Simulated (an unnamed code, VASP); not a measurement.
**HfGa2As2: VASP beside the unnamed code**

```
CELL_PARAMETERS angstrom
4.19921 0.00000 0.00000
-2.09961 3.63662 0.00000
0.00000 0.00000 9.25418
ATOMIC_POSITIONS crystal
Hf 0.00000 0.00000 0.50000
Ga 0.00000 0.00000 0.79775
Ga 0.00000 0.00000 0.20225
As 0.33333 0.66667 0.00000
As 0.66667 0.33333 0.00000
```

Alike in both runs: functional PBE; k mesh 6 × 6 × 2; occupations gaussian, width 0.1 eV; no spin polarisation.

The unnamed code relaxed the structure, and its values are those at the end. VASP's run is a single point on that final structure, the one shown.

|  | VASP | unnamed code |
| --- | --- | --- |
| version | VASP 6.6.1 | unnamed code |
| potentials or method | VASP PAW PBE potentials, release 64 (Hf_pv, Ga_d, As) | scalar-relativistic, plane waves, PAW |
| plane-wave cutoff (eV) | 520 | 420 |
| valence electrons in the cell | 46 | 82 |

```tsv
	VASP	unnamed code	unnamed code less VASP
gap on the k mesh at the Fermi level (eV)	none	none	-
pressure (GPa)	0.0	-0.1	-0.12
rms of the force components (eV/Å)	0.015	0.005	-0.0103
```

A gap of «none» marks a metal or a gap that the smearing closes. The functional is the same, so the differences come from potentials, cutoffs and numerics. VASP's potentials hold 46 valence electrons a cell and the unnamed code's 82, so a difference there can come from the potentials and not from the codes.

Spin-orbit coupling is off throughout.

Time and hardware:

- unnamed code: 55 s of wall time on 1 thread of an Intel Xeon 6975P-C (Granite Rapids), started by `dft run input.yaml --threads 1 --pin off --max-ram 2560MiB --backend cpu --events-out ev --progress --plain --runs-dir out`.

Each run was timed once on a host shared with other jobs, which can slow it. The unnamed code's time covers its whole relaxation, of 16 steps. The unnamed code was a development build.
